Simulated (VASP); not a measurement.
# ScAl2 (Fd-3m) in VASP: further runs

ScAl2 is run at these levels: PBEsol; tasks: single point.

Program: VASP 6.6.1. These are calculated values, not measurements. Logs are shortened: lines on timing, memory, paths and dates and some standing lists are left out, and cuts for length are marked.

## (1) The cell of the first run

The structure is cubic, space group Fd-3m (No. 227). Conventional cell: a = 7.555 Å, b = 7.555 Å, c = 7.555 Å, α = 90.00°, β = 90.00°, γ = 90.00°. Sc (site symmetry -43m) has 12 Al at 3.13 Å and 4 Sc at 3.27 Å within 4.1 Å. Within 3.5 Å of Al (site symmetry -3m) lie 6 Al at 2.67 Å and 6 Sc at 3.13 Å.

## (2) Single point, PBEsol

INCAR

```
PREC = Accurate
ENCUT = 520
EDIFF = 1E-6
ISMEAR = 0
SIGMA = 0.1
LREAL = False
LASPH = True
NELM = 80
ALGO = Fast
ISIF = 2
LWAVE = False
LCHARG = False
GGA = PS
NBANDS = 26
```

KPOINTS

```
regular mesh
0
Gamma
  12 12 12
```

POSCAR

```
ScAl2
1.0
    0.0000000000      3.7776526849      3.7776526849
    3.7776526849      0.0000000000      3.7776526849
    3.7776526849      3.7776526849      0.0000000000
Sc Al
2 4
Direct
    0.5000000000      0.5000000000      0.5000000000
    0.7500000000      0.7500000000      0.7500000000
    0.1250000000      0.1250000000      0.1250000000
    0.6250000000      0.1250000000      0.1250000000
    0.1250000000      0.6250000000      0.1250000000
    0.1250000000      0.1250000000      0.6250000000
```

Potentials or basis: VASP PAW PBE potentials, release 64 (Sc_sv, Al).

Command:

```sh
cat potpaw_PBE.64/Sc_sv/POTCAR potpaw_PBE.64/Al/POTCAR > POTCAR
mpirun -np 1 vasp_std > vasp.out
```

OUTCAR:

```text
PREC = Accurate
   ENCUT = 520
   EDIFF = 1E-6
   ISMEAR = 0
   LREAL = False
   LASPH = True
   NELM = 80
   ISIF = 2
   GGA = PS

 ion  position               nearest neighbor table
   1  0.500  0.500  0.500-   5 3.13   4 3.13   3 3.13   3 3.13   3 3.13   6 3.13   6 3.13   4 3.13
                             5 3.13   4 3.13   5 3.13   6 3.13   2 3.27   2 3.27   2 3.27   2 3.27
   2  0.750  0.750  0.750-   3 3.13   4 3.13   5 3.13   4 3.13   4 3.13   5 3.13   3 3.13   5 3.13
                             6 3.13   3 3.13   6 3.13   6 3.13   1 3.27   1 3.27   1 3.27   1 3.27
   3  0.125  0.125  0.125-   4 2.67   5 2.67   6 2.67   6 2.67   5 2.67   4 2.67   1 3.13   2 3.13
                             1 3.13   2 3.13   1 3.13   2 3.13
   4  0.625  0.125  0.125-   3 2.67   6 2.67   5 2.67   3 2.67   5 2.67   6 2.67   2 3.13   1 3.13
                             2 3.13   1 3.13   1 3.13   2 3.13
   5  0.125  0.625  0.125-   3 2.67   6 2.67   3 2.67   4 2.67   6 2.67   4 2.67   1 3.13   2 3.13
                             2 3.13   1 3.13   1 3.13   2 3.13
   6  0.125  0.125  0.625-   3 2.67   3 2.67   4 2.67   5 2.67   5 2.67   4 2.67   1 3.13   2 3.13
                             1 3.13   2 3.13   1 3.13   2 3.13

  LATTYP: Found a face centered cubic cell.
 ALAT       =     7.5553053698

  Lattice vectors:

 A1 = (   0.0000000000,   3.7776526849,   3.7776526849)
 A2 = (   3.7776526849,   0.0000000000,   3.7776526849)
 A3 = (   3.7776526849,   3.7776526849,   0.0000000000)

Analysis of symmetry for initial positions (statically):
=====================================================================
 Subroutine PRICEL returns:
 Original cell was already a primitive cell.

 Routine SETGRP: Setting up the symmetry group for a
 face centered cubic supercell.

 Subroutine GETGRP returns: Found 48 space group operations
 (whereof 24 operations were pure point group operations)
 out of a pool of 48 trial point group operations.

The static configuration has the point symmetry T_d .
 The point group associated with its full space group is O_h .

Analysis of symmetry for dynamics (positions and initial velocities):
=====================================================================
 Subroutine PRICEL returns:
 Original cell was already a primitive cell.

 Routine SETGRP: Setting up the symmetry group for a
 face centered cubic supercell.

 Subroutine GETGRP returns: Found 48 space group operations
 (whereof 24 operations were pure point group operations)
 out of a pool of 48 trial point group operations.

The dynamic configuration has the point symmetry T_d .
 The point group associated with its full space group is O_h .
[... 112 lines left out ...]
   NFREE  =      0    steps in history (QN), initial steepest desc. (CG)
   ISIF   =      2    stress and relaxation
   ISYM   =      2    0-nonsym 1-usesym 2-fastsym
   POTIM  = 0.5000    time-step for ionic-motion
   TEBEG  =    0.0;   TEEND  =   0.0 temperature during run
   PSTRESS=    0.0 pullay stress
   NELECT =      34.0000    total number of electrons
   NUPDOWN=      -1.0000    fix difference up-down
   EMIN   =  10.00;   EMAX   =-10.00  energy-range for DOS
   EFERMI =   0.00;   METHOD = LEGACY
   ISMEAR =     0;   SIGMA  =   0.10  broadening in eV -4-tet -1-fermi 0-gaus
   EFERMI_NEDOS =   21; number of points for ismear=-14 and -15
   IALGO  =     68    algorithm
   IMIX   =      4    mixing-type and parameters
     AMIX     =   0.40;   BMIX     =  1.00
     AMIX_MAG =   1.60;   BMIX_MAG =  1.00
  volume/ion in A,a.u.               =      17.97       121.27
  Fermi-wavevector in a.u.,A,eV,Ry     =   1.114301  2.105723 16.893895  1.241666
  Thomas-Fermi vector in A             =   2.250894
   LORBIT       =      0    0 simple, 1 ext, 2 COOP (PROOUT), +10 PAW based schemes
   GGA     = PS    functional components
   LHFCALC =     F    Hartree Fock is set to
   AEXX    =    0.0000 exact exchange contribution
   IVDW    =     0    specifies the selected vdW correction
   LEPSILON=     F    determine dielectric tensor
   LRPA    =     F    only Hartree local field effects (RPA)
 non-spin polarized calculation
 RMM-DIIS sequential band-by-band and
 Gauss-broadening in eV      SIGMA  =   0.10
  energy-cutoff  :      520.00
  volume of cell :      107.82
 maximum number of plane-waves:      2936
   NGX = 19   NGY = 19   NGZ = 19

 number of electron      33.9999997 magnetization

 Free energy of the ion-electron system (eV)
  ---------------------------------------------------
  ext. energy  EPLUGINS =         0.00000000
  ---------------------------------------------------
  free energy    TOTEN  =       -32.51820029 eV

  energy without entropy =      -32.49987245  energy(sigma->0) =      -32.50903637

 E-fermi :   6.4330     XC(G=0): -10.4058

 val. band max:        6.4305197803   @ k =  -0.4167   0.4167   0.1667
 cond. band min:       6.4353001701   @ k =   0.5000   0.4167   0.0833
 fundamental gap:      0.0047803898
 Fermi energy:         6.4330085194

 k-point     1 :       0.0000    0.0000    0.0000
  band No.  band energies     occupation
      1     -42.6824      2.00000
      2     -42.6422      2.00000
      3     -21.4572      2.00000
      4     -21.4572      2.00000
      5     -21.4572      2.00000
      6     -21.3480      2.00000
[... 685 lines left out ...]
     25       9.5651      0.00000
     26       9.7790      0.00000

 [... further k-points ...]

------------------------ aborting loop because EDIFF is reached ----------------------------------------

  FORCE on cell =-STRESS in cart. coord.  units (eV):
  Direction    XX          YY          ZZ          XY          YZ          ZX
  --------------------------------------------------------------------------------------
  -------------------------------------------------------------------------------------
  Total       -0.6394951     -0.6394951     -0.6394951      0.0000000      0.0000000     -0.0000000
  in kB       -9.5028028     -9.5028028     -9.5028028      0.0000000      0.0000000     -0.0000000
  external PRESSURE =      -9.5028028 kB  Pullay stress =       0.0000000 kB

 VOLUME and BASIS-vectors are now :
 -----------------------------------------------------------------------------
  energy-cutoff  :      520.00
  volume of cell :      107.82
      direct lattice vectors                 reciprocal lattice vectors
     0.000000000  3.777652685  3.777652685    -0.132357324  0.132357324  0.132357324
     3.777652685  0.000000000  3.777652685     0.132357324 -0.132357324  0.132357324
     3.777652685  3.777652685  0.000000000     0.132357324  0.132357324 -0.132357324

 POSITION                                       TOTAL-FORCE (eV/Angst)
 -----------------------------------------------------------------------------------
      3.77765      3.77765      3.77765        -0.000000     -0.000000     -0.000000
      5.66648      5.66648      5.66648         0.000000      0.000000      0.000000
      0.94441      0.94441      0.94441         0.000000      0.000000     -0.000000
      0.94441      2.83324      2.83324        -0.000000      0.000000     -0.000000
      2.83324      0.94441      2.83324        -0.000000      0.000000     -0.000000
      2.83324      2.83324      0.94441         0.000000      0.000000     -0.000000
 -----------------------------------------------------------------------------------
    total drift:                               -0.000000     -0.000000      0.000000

  FREE ENERGIE OF THE ION-ELECTRON SYSTEM (eV)
  ---------------------------------------------------
  free  energy   TOTEN  =       -32.5182002904 eV

  energy  without entropy=      -32.4998724526  energy(sigma->0) =      -32.50903637
```

OSZICAR:

```text
N       E                     dE             d eps       ncg     rms          rms(c)
DAV:   1     0.389570216894E+03    0.38957E+03   -0.14520E+04  3776   0.122E+03
DAV:   2    -0.378306266187E+01   -0.39335E+03   -0.38337E+03  4800   0.459E+02
DAV:   3    -0.350360988167E+02   -0.31253E+02   -0.29913E+02  6166   0.138E+02
[... 10 lines left out ...]
RMM:  14    -0.325182069123E+02    0.39436E-03   -0.54873E-04  5311   0.178E-01    0.553E-02
RMM:  15    -0.325181949745E+02    0.11938E-04   -0.29962E-04  5587   0.825E-02    0.355E-02
RMM:  16    -0.325181989077E+02   -0.39332E-05   -0.43991E-05  5325   0.383E-02    0.421E-02
RMM:  17    -0.325181988695E+02    0.38166E-07   -0.15556E-05  4698   0.266E-02    0.380E-02
RMM:  18    -0.325182004005E+02   -0.15310E-05   -0.14198E-05  4886   0.285E-02    0.231E-02
RMM:  19    -0.325182002904E+02    0.11005E-06   -0.26814E-06  3967   0.124E-02
   1 F= -.32518200E+02 E0= -.32509036E+02  d E =-.183278E-01
```

Run time: 2.2 min. Hardware: 1 thread of Intel Xeon 6975P-C (Granite Rapids), shared host; peak memory 0.35 GiB.

Results:

| Property | Result |
| --- | --- |
| Free energy | -32.5182 eV |
| Pressure | -1.0 GPa |
| Band gap on the k mesh | zero (bands 17 and 18 overlap by 2.36 eV) |

Levels at points of the mesh, in eV from the Fermi level:
```tsv
k point	band 14	band 15	band 16	band 17	band 18	band 19	band 20	band 21
(0.00, 0.00, 0.00)	-2.41	-2.41	-2.41	-1.69	-1.69	0.34	2.12	2.12
(0.50, 0.00, 0.00)	-1.85	-1.85	-0.35	-0.13	-0.13	1.67	1.67	1.95
(0.50, 0.50, 0.00)	-3.54	0.27	0.27	0.67	0.67	0.83	0.83	1.06
```

Caveat: the PAW data sets were made with another functional, which shifts forces and pressure a little.

## (3) Single point, PBEsol

INCAR

```
SYSTEM = ScAl2
PREC = Accurate
ENCUT = 520
EDIFF = 1E-7
ISMEAR = 0
SIGMA = 0.1
LREAL = .False.
LASPH = .True.
NELM = 60
ALGO = Fast
ISIF = 2
LWAVE = .False.
LCHARG = .False.
GGA = PS
ISYM = 0
NBANDS = 26
```

KPOINTS

```
Automatic mesh
0
Gamma
  6 6 6
  0.5 0.5 0.5
```

POSCAR is that of step 2.

Potentials or basis: VASP PAW PBE potentials, release 64 (Sc_sv, Al).

Command:

```sh
cat potpaw_PBE.64/Sc_sv/POTCAR potpaw_PBE.64/Al/POTCAR > POTCAR
mpirun -np 1 vasp_std > vasp.out
```

OUTCAR:

```text
SYSTEM = ScAl2
   PREC = Accurate
   ENCUT = 520
   EDIFF = 1E-7
   ISMEAR = 0
   LREAL = .False.
   LASPH = .True.
   NELM = 60
   ISIF = 2
   GGA = PS
   ISYM = 0

 ion  position               nearest neighbor table
   1  0.500  0.500  0.500-   5 3.13   4 3.13   3 3.13   3 3.13   3 3.13   6 3.13   6 3.13   4 3.13
                             5 3.13   4 3.13   5 3.13   6 3.13   2 3.27   2 3.27   2 3.27   2 3.27
   2  0.750  0.750  0.750-   3 3.13   4 3.13   5 3.13   4 3.13   4 3.13   5 3.13   3 3.13   5 3.13
                             6 3.13   3 3.13   6 3.13   6 3.13   1 3.27   1 3.27   1 3.27   1 3.27
   3  0.125  0.125  0.125-   4 2.67   5 2.67   6 2.67   6 2.67   5 2.67   4 2.67   1 3.13   2 3.13
                             1 3.13   2 3.13   1 3.13   2 3.13
   4  0.625  0.125  0.125-   3 2.67   6 2.67   5 2.67   3 2.67   5 2.67   6 2.67   2 3.13   1 3.13
                             2 3.13   1 3.13   1 3.13   2 3.13
   5  0.125  0.625  0.125-   3 2.67   6 2.67   3 2.67   4 2.67   6 2.67   4 2.67   1 3.13   2 3.13
                             2 3.13   1 3.13   1 3.13   2 3.13
   6  0.125  0.125  0.625-   3 2.67   3 2.67   4 2.67   5 2.67   5 2.67   4 2.67   1 3.13   2 3.13
                             1 3.13   2 3.13   1 3.13   2 3.13

IMPORTANT INFORMATION: All symmetrisations will be switched off!
NOSYMM: (Re-)initialisation of all symmetry stuff for point group C_1.

----------------------------------------------------------------------------------------

                                     Primitive cell

  volume of cell :     107.8192

  direct lattice vectors                    reciprocal lattice vectors
     0.000000000  3.777652685  3.777652685    -0.132357324  0.132357324  0.132357324
     3.777652685  0.000000000  3.777652685     0.132357324 -0.132357324  0.132357324
     3.777652685  3.777652685  0.000000000     0.132357324  0.132357324 -0.132357324

  length of vectors
     5.342407661  5.342407661  5.342407661     0.229249610  0.229249610  0.229249610

  position of ions in fractional coordinates (direct lattice)
     0.500000000  0.500000000  0.500000000
     0.750000000  0.750000000  0.750000000
     0.125000000  0.125000000  0.125000000
     0.625000000  0.125000000  0.125000000
     0.125000000  0.625000000  0.125000000
     0.125000000  0.125000000  0.625000000

  ion indices of the primitive-cell ions
   primitive index   ion index
                 1           1
                 2           2
                 3           3
                 4           4
                 5           5
                 6           6

----------------------------------------------------------------------------------------

 KPOINTS: Automatic mesh

Automatic generation of k-mesh.
 Grid dimensions read from file:
 generate k-points for:    6    6    6

 Generating k-lattice:

  Cartesian coordinates                     Fractional coordinates (reciprocal lattice)
    -0.022059554  0.022059554  0.022059554     0.166666667  0.000000000  0.000000000
     0.022059554 -0.022059554  0.022059554     0.000000000  0.166666667  0.000000000
     0.022059554  0.022059554 -0.022059554     0.000000000  0.000000000  0.166666667

  Length of vectors
     0.038208268  0.038208268  0.038208268

  Shift w.r.t. Gamma in fractional coordinates (k-lattice)
     0.500000000  0.500000000  0.500000000

 Subroutine IBZKPT returns following result:
 ===========================================

 Found    432 irreducible k-points:

 Following reciprocal coordinates:
            Coordinates               Weight
  0.083333  0.083333  0.083333      2.000000
  0.083333  0.000000  0.000000      2.000000
  0.000000  0.000000 -0.083333      2.000000
  0.000000  0.083333  0.000000      2.000000
  0.250000  0.083333  0.083333      2.000000
  0.083333  0.250000  0.083333      2.000000
[... 16 lines left out ...]
  0.000000  0.333333 -0.083333      2.000000
  0.333333  0.000000 -0.083333      2.000000
 [... further k-points ...]
   k-points           NKPTS =    432   k-points in BZ     NKDIM =    432   number of bands    NBANDS=     26
   number of dos      NEDOS =    301   number of ions     NIONS =      6
   total plane-waves  NPLWV =  64000
   dimension x,y,z NGX =    40 NGY =   40 NGZ =   40
   dimension x,y,z NGXF=    80 NGYF=   80 NGZF=   80
   ions per type =               2   4
   NGX,Y,Z   is equivalent  to a cutoff of  12.45, 12.45, 12.45 a.u.
   NGXF,Y,Z  is equivalent  to a cutoff of  24.89, 24.89, 24.89 a.u.
 SYSTEM =  ScAl2
   PREC   = accura    normal or accurate (medium, high low for compatibility)
   ISTART =      0    job   : 0-new  1-cont  2-samecut
   ICHARG =      2    charge: 1-file 2-atom 10-const
   ISPIN  =      1    spin polarized calculation?
   LNONCOLLINEAR =      F non collinear calculations
   LSORBIT =      F    spin-orbit coupling
   LASPH  =      T    aspherical Exc in radial PAW
   ENCUT  =  520.0 eV  38.22 Ry    6.18 a.u.   9.93  9.93  9.93*2*pi/ulx,y,z
   NELM   =     60;   NELMIN=  2; NELMDL= -5     # of ELM steps
   EDIFF  = 0.1E-06   stopping-criterion for ELM
   LREAL  =      F    real-space projection
   EDIFFG = 0.1E-05   stopping-criterion for IOM
   NSW    =      0    number of steps for IOM
   IBRION =     -1    ionic relax: 0-MD 1-quasi-New 2-CG
   NFREE  =      0    steps in history (QN), initial steepest desc. (CG)
   ISIF   =      2    stress and relaxation
   ISYM   =      0    0-nonsym 1-usesym 2-fastsym
   POTIM  = 0.5000    time-step for ionic-motion
   TEBEG  =    0.0;   TEEND  =   0.0 temperature during run
   PSTRESS=    0.0 pullay stress
   NELECT =      34.0000    total number of electrons
   NUPDOWN=      -1.0000    fix difference up-down
   EMIN   =  10.00;   EMAX   =-10.00  energy-range for DOS
   EFERMI =   0.00;   METHOD = LEGACY
   ISMEAR =     0;   SIGMA  =   0.10  broadening in eV -4-tet -1-fermi 0-gaus
   EFERMI_NEDOS =   21; number of points for ismear=-14 and -15
   IALGO  =     68    algorithm
   IMIX   =      4    mixing-type and parameters
     AMIX     =   0.40;   BMIX     =  1.00
     AMIX_MAG =   1.60;   BMIX_MAG =  1.00
  volume/ion in A,a.u.               =      17.97       121.27
  Fermi-wavevector in a.u.,A,eV,Ry     =   1.114301  2.105723 16.893895  1.241666
  Thomas-Fermi vector in A             =   2.250894
   LORBIT       =      0    0 simple, 1 ext, 2 COOP (PROOUT), +10 PAW based schemes
   GGA     = PS    functional components
   LHFCALC =     F    Hartree Fock is set to
   AEXX    =    0.0000 exact exchange contribution
   IVDW    =     0    specifies the selected vdW correction
   LEPSILON=     F    determine dielectric tensor
   LRPA    =     F    only Hartree local field effects (RPA)
 non-spin polarized calculation
 RMM-DIIS sequential band-by-band and
 Gauss-broadening in eV      SIGMA  =   0.10
  energy-cutoff  :      520.00
  volume of cell :      107.82
 maximum number of plane-waves:      2913
   NGX = 19   NGY = 19   NGZ = 19

 number of electron      33.9999997 magnetization

 Free energy of the ion-electron system (eV)
  ---------------------------------------------------
  ext. energy  EPLUGINS =         0.00000000
  ---------------------------------------------------
  free energy    TOTEN  =       -32.52310384 eV

  energy without entropy =      -32.50959631  energy(sigma->0) =      -32.51635007

 E-fermi :   6.4317     XC(G=0): -10.4059

 val. band max:        6.3922546545   @ k =   0.2500  -0.4167  -0.4167
 cond. band min:       6.4580257729   @ k =   0.4167   0.1667   0.5000
 fundamental gap:      0.0657711185
 Fermi energy:         6.4317170100

 k-point     1 :       0.0833    0.0833    0.0833
  band No.  band energies     occupation
      1     -42.6858      2.00000
      2     -42.6466      2.00000
      3     -21.4617      2.00000
      4     -21.4617      2.00000
      5     -21.4607      2.00000
      6     -21.3519      2.00000
[... 18 lines left out ...]
     25       9.7079      0.00000
     26       9.7387      0.00000
[... 644 lines left out ...]
      4     -21.4712      2.00000
      5     -21.4564      2.00000
      6     -21.3587      2.00000
[... 18 lines left out ...]
     25       9.3866      0.00000
     26       9.5799      0.00000

 [... further k-points ...]

------------------------ aborting loop because EDIFF is reached ----------------------------------------

  FORCE on cell =-STRESS in cart. coord.  units (eV):
  Direction    XX          YY          ZZ          XY          YZ          ZX
  --------------------------------------------------------------------------------------
  -------------------------------------------------------------------------------------
  Total       -0.6085188     -0.6085099     -0.6084974      0.0000249     -0.0000172      0.0000212
  in kB       -9.0424990     -9.0423669     -9.0421815      0.0003698     -0.0002558      0.0003144
  external PRESSURE =      -9.0423492 kB  Pullay stress =       0.0000000 kB

 VOLUME and BASIS-vectors are now :
 -----------------------------------------------------------------------------
  energy-cutoff  :      520.00
  volume of cell :      107.82
      direct lattice vectors                 reciprocal lattice vectors
     0.000000000  3.777652685  3.777652685    -0.132357324  0.132357324  0.132357324
     3.777652685  0.000000000  3.777652685     0.132357324 -0.132357324  0.132357324
     3.777652685  3.777652685  0.000000000     0.132357324  0.132357324 -0.132357324

 POSITION                                       TOTAL-FORCE (eV/Angst)
 -----------------------------------------------------------------------------------
      3.77765      3.77765      3.77765         0.000047      0.000033      0.000006
      5.66648      5.66648      5.66648        -0.000045     -0.000006     -0.000005
      0.94441      0.94441      0.94441         0.000001     -0.000005      0.000002
      0.94441      2.83324      2.83324         0.000001     -0.000009     -0.000002
      2.83324      0.94441      2.83324        -0.000001     -0.000005     -0.000002
      2.83324      2.83324      0.94441        -0.000002     -0.000008      0.000001
 -----------------------------------------------------------------------------------
    total drift:                                0.000002      0.000040      0.000001

  FREE ENERGIE OF THE ION-ELECTRON SYSTEM (eV)
  ---------------------------------------------------
  free  energy   TOTEN  =       -32.5231038352 eV

  energy  without entropy=      -32.5095963065  energy(sigma->0) =      -32.51635007
```

It took 12 min on 1 thread of Intel Xeon 6975P-C (Granite Rapids), shared host; peak memory 1 GiB.

What came out:

```yaml
Free_energy: -32.5231 eV
Pressure: -0.9 GPa
Band_gap_on_the_k_mesh: zero (bands 17 and 18 overlap by 1.88 eV)
```

Caveat: the PAW data sets were made with another functional, which shifts forces and pressure a little.

The gap in the log of VASP goes by the Fermi energy; the results here count the filled bands.